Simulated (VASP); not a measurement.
Crystal: TlH4.

```
Tl H
1.0
     0.00000    3.95568    3.95568
     3.95568    0.00000    3.95568
     3.95568    3.95568    0.00000
Tl H
2 8
Direct
  0.50000 0.50000 0.50000
  0.75000 0.75000 0.75000
  0.89746 0.89746 0.89746
  0.89746 0.89746 0.30762
  0.89746 0.30762 0.89746
  0.30762 0.89746 0.89746
  0.35254 0.35254 0.94238
  0.35254 0.35254 0.35254
  0.35254 0.94238 0.35254
  0.94238 0.35254 0.35254
```

The cell was generated, and may not be a known phase.

```yaml
Program: VASP 6.6.1
Task: relaxation of cell and atoms
Functional: PBE
Potentials_or_basis: VASP PAW PBE potentials, release 64 (Tl_d, H_h)
Cutoff: 1230 eV
k_mesh: 4 × 4 × 4
Occupations: gaussian, width 0.1 eV
Spin: no spin polarisation
```

At the start: pressure -6.7 GPa; volume 12.38 Å³/atom.

Problem. Where does the relaxation end?

Solution. Over 6 steps the energy falls by 58.2 meV/atom and the volume is 10.83 Å³/atom (-12.5 %); space group Fd-3m (No. 227, to 0.1 Å) before and after.

The path:
| step | energy change (eV) | largest force (eV/Å) | pressure (GPa) | volume (Å³) |
| --- | --- | --- | --- | --- |
| 1 | 0.0000 | 0.6432 | -6.72 | 123.79 |
| 2 | -0.4341 | 0.3979 | -3.74 | 114.72 |
| 3 | -0.5738 | 0.0688 | 0.20 | 107.30 |
| 4 | -0.5737 | 0.0516 | 0.40 | 106.98 |
| 5 | -0.5760 | 0.0468 | 0.42 | 107.31 |
| 6 | -0.5821 | 0.0315 | 0.48 | 108.30 |

Final structure:
```
CELL_PARAMETERS angstrom
0.00000 3.78324 3.78324
3.78324 0.00000 3.78324
3.78324 3.78324 0.00000
ATOMIC_POSITIONS crystal
Tl 0.50000 0.50000 0.50000
Tl 0.75000 0.75000 0.75000
H 0.89202 0.89202 0.89202
H 0.89202 0.89202 0.32393
H 0.89202 0.32393 0.89202
H 0.32393 0.89202 0.89202
H 0.35798 0.35798 0.92607
H 0.35798 0.35798 0.35798
H 0.35798 0.92607 0.35798
H 0.92607 0.35798 0.35798
```

Run time: the PBE cell relaxation behind this (10 atoms in its input) took 11 min on one MPI rank of AMD EPYC 7R43 (Zen 3). The command was `mpirun -np 1 vasp_std > vasp.out`. The host was shared with other jobs.
